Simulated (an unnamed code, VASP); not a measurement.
# Two plane-wave programs on Pt

POSCAR

```
Pt
1.0
    2.8366201553      0.0000000000      0.0000000000
   -1.4183100777      2.4565851154      0.0000000000
    0.0000000000      0.0000000000      9.5220037951
Pt
4
Direct
    1.0000000000      1.0000000000      0.0000000000
    1.0000000000      1.0000000000      0.5000000000
    0.3333333333      0.6666666667      0.2500000000
    0.6666666667      0.3333333333      0.7500000000
```

File INCAR.step1:

```
PREC = Accurate
ENCUT = 550
ISMEAR = -1
SIGMA = 0.1
LREAL = F
LASPH = T
NELM = 120
NBANDS = 28
GGA = PE
ALGO = Normal
EDIFF = 1E-5
LWAVE = T
LCHARG = F
GGA_COMPAT = F
```

Contents of INCAR.step2:

```
PREC = Accurate
ENCUT = 550
EDIFF = 1E-6
ISMEAR = -1
SIGMA = 0.1
LREAL = F
LASPH = T
NELM = 120
ALGO = Normal
ISIF = 2
LWAVE = F
LCHARG = T
METAGGA = R2SCAN
LMIXTAU = T
LELF = T
LVHAR = T
NBANDS = 28
ISTART = 1
GGA_COMPAT = F
```

The input KPOINTS:

```
regular mesh
0
Gamma
  15 15 4
```

Input for the unnamed code:

```yaml
crystal:
  lattice:
    - [2.8366201553, 0.0, 0.0]
    - [-1.4183100777, 2.4565851154, 0.0]
    - [0.0, 0.0, 9.5220037951]
  atoms:
    - { symbol: Pt, position: [1.0, 1.0, 0.0] }
    - { symbol: Pt, position: [1.0, 1.0, 0.5] }
    - { symbol: Pt, position: [0.3333333333, 0.6666666667, 0.25] }
    - { symbol: Pt, position: [0.6666666667, 0.3333333333, 0.75] }
hamiltonian:
  xc: r2scan
  pseudopotentials:
    kind: paw
    paw:
      Pt: "pseudopotentials/Pt.paw"
basis:
  ecutwfc: 500
  fft_grid_basis: typed
kpoints:
  mp_grid: { grid: [15, 15, 4], shift: [0, 0, 0] }
magnetization:
  spin_polarized: false
scf:
  occupations: { method: fermi_dirac, width: 0.1 }
  lower_state_search: "off"
output:
  stress: true
```

Alike in both runs: task single point; functional r2SCAN; k mesh 15 × 15 × 4; occupations fermi-dirac, width 0.1 eV; no spin polarisation.

```csv
,VASP,unnamed code
version,VASP 6.6.1,unnamed code
potentials or method,"VASP PAW PBE potentials, release 64 (Pt)","plane waves (500 eV) with PAW, scalar-relativistic"
plane-wave cutoff (eV),550,500
valence electrons in the cell,40,72
```

The unnamed code gave:

```
pressure (GPa)                                                : -16.6
traceless stress, the component that is largest in VASP (GPa) : 0.83
```

**Question.** What did VASP give for the same quantities?

**Answer.** Pressure (GPa): -16.3; traceless stress, the component that is largest in VASP (GPa): 0.74.

VASP's potentials were made for PBE, not for r2SCAN. VASP's potentials hold 40 valence electrons a cell and the unnamed code's 72, so a difference there can come from the potentials and not from the codes.

Spin-orbit coupling is off throughout.

Run times:

|  | unnamed code | VASP |
| --- | --- | --- |
| wall time | 32 s | not given |
| run on | 1 thread | 1 core |
| processor | Intel Xeon Platinum 8259CL (Skylake/Cascade Lake) | Intel Xeon Platinum 8259CL (Skylake/Cascade Lake) |
| launch command | `dft run input.yaml --threads 1 --pin off --max-ram 3584MiB --backend cpu --events-out ev --progress --plain --runs-dir out` | `mpirun -np 1 vasp_std > vasp.out` |

Each time is that of a single run on a shared host, so it is rough. A run may also have computed things that aren't shown. The unnamed code was a development build. These times show the scale of the cost.
